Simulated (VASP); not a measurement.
Input of a VASP 6.6.1 run:

File POSCAR:

```
Ga12O19
1.0
    0.0000000000      9.2496621800      0.0000000000
   -1.3977182400      0.0000000000      5.7085775500
    6.2279771500     -1.5416103600      0.0067278600
Ga O
12 19
Direct
    0.0868215700      0.7341477700      0.6674062800
    0.2285832700      0.3414971200      0.2943934500
    0.3105379300      0.2082199000      0.8050054900
    0.0233488200      0.8212083500      0.1940955200
    0.4463646900      0.6768431400      0.6941568500
    0.5579015500      0.3418004200      0.3198175200
    0.6449933000      0.2073436400      0.8406232200
    0.3606682200      0.8080827400      0.1731520300
    0.7773207500      0.6700099300      0.7193969100
    0.9055606100      0.3156112200      0.3091694600
    0.9747226600      0.1824807400      0.7839689000
    0.6964562900      0.8161180300      0.2146883800
    0.1703900900      0.7326500000      0.0303555200
    0.1708614900      0.2713894700      0.9606702600
    0.2955325500      0.4152889600      0.6262667400
    0.0695670500      0.5690986000      0.3546629400
    0.0645062000      0.1375325000      0.2415785600
    0.2854223600      0.8860069500      0.7076451700
    0.5063607000      0.7452071700      0.0209849100
    0.5003916900      0.2790142300      0.9928747200
    0.6104830000      0.4246496300      0.6539530600
    0.3993402800      0.5878281600      0.3580613500
    0.3948001100      0.1226326200      0.3031641800
    0.6116408000      0.8936126700      0.7055011900
    0.8240292200      0.7153282100      0.0469425500
    0.8399131000      0.2735431500      0.9773488800
    0.9362726300      0.4368120000      0.6356736600
    0.7161920800      0.6004768400      0.3874336600
    0.7194109700      0.1366438600      0.2885903000
    0.9466487900      0.8781450800      0.8268967000
    0.9867227800      0.9638312700      0.5030764000
```

INCAR.step1

```
SYSTEM = Ga12O19
PREC     = Accurate       ! precision mode
ENCUT    = 520            ! plane-wave cutoff, eV
EDIFF    = 1E-5           ! SCF threshold, eV
ISMEAR   = -1             ! smearing method
SIGMA    = 0.01           ! smearing width, eV
LREAL    = Auto         
LASPH    = .TRUE.         ! aspherical terms in the spheres
NELM     = 120            ! most SCF steps
ALGO     = Normal         ! electronic algorithm
ISIF     = 2              ! what is computed and relaxed
LWAVE    = .TRUE.         ! write WAVECAR
LCHARG   = .FALSE.        ! write CHGCAR
NBANDS   = 156            ! bands
GGA      = PE             ! functional
NELECT   = 272.0        
GGA_COMPAT= .FALSE.
```

File INCAR.step2:

```
SYSTEM = Ga12O19
PREC     = Accurate       ! precision mode
ENCUT    = 520            ! plane-wave cutoff, eV
EDIFF    = 1E-6           ! SCF threshold, eV
ISMEAR   = -1             ! smearing method
SIGMA    = 0.01           ! smearing width, eV
LREAL    = Auto         
LASPH    = .TRUE.         ! aspherical terms in the spheres
NELM     = 120            ! most SCF steps
ALGO     = Normal         ! electronic algorithm
ISIF     = 2              ! what is computed and relaxed
LWAVE    = .FALSE.        ! write WAVECAR
LCHARG   = .FALSE.        ! write CHGCAR
GGA      = PE             ! functional
LHFCALC  = .TRUE.         ! exact exchange
AEXX     = 0.25           ! exact-exchange fraction
PRECFOCK = Fast         
NBANDS   = 156            ! bands
ISTART   = 1            
NELECT   = 272.0        
GGA_COMPAT= .FALSE.
```

The input KPOINTS:

```
Automatic mesh
0
G
  1 1 1
  0 0 0
```

Potentials or basis: VASP PAW PBE potentials, release 64 (Ga_d, O).

Run with:

```console
$ cat potpaw_PBE.64/Ga_d/POTCAR potpaw_PBE.64/O/POTCAR > POTCAR
$ cp INCAR.step1 INCAR
$ mpirun -np 1 vasp_gam > vasp.out
$ cp INCAR.step2 INCAR
$ mpirun -np 1 vasp_gam > vasp.out
```

(1) Predict the largest force.

Answers

(1) 0.369 eV/Å.

Caveat: the k points lie up to 1.10 Å⁻¹ apart, too coarse for converged energies, forces and pressures; the cell carries a net charge on a neutralising background, which shifts energy and pressure; the PAW data sets were made with another functional, which shifts forces and pressure a little.

Time and hardware: the PBE0 single point behind this (31 atoms in its input) took 9.3 min (wall time) on one MPI rank of virtual AMD Turin. The host was shared, so the time is rough.
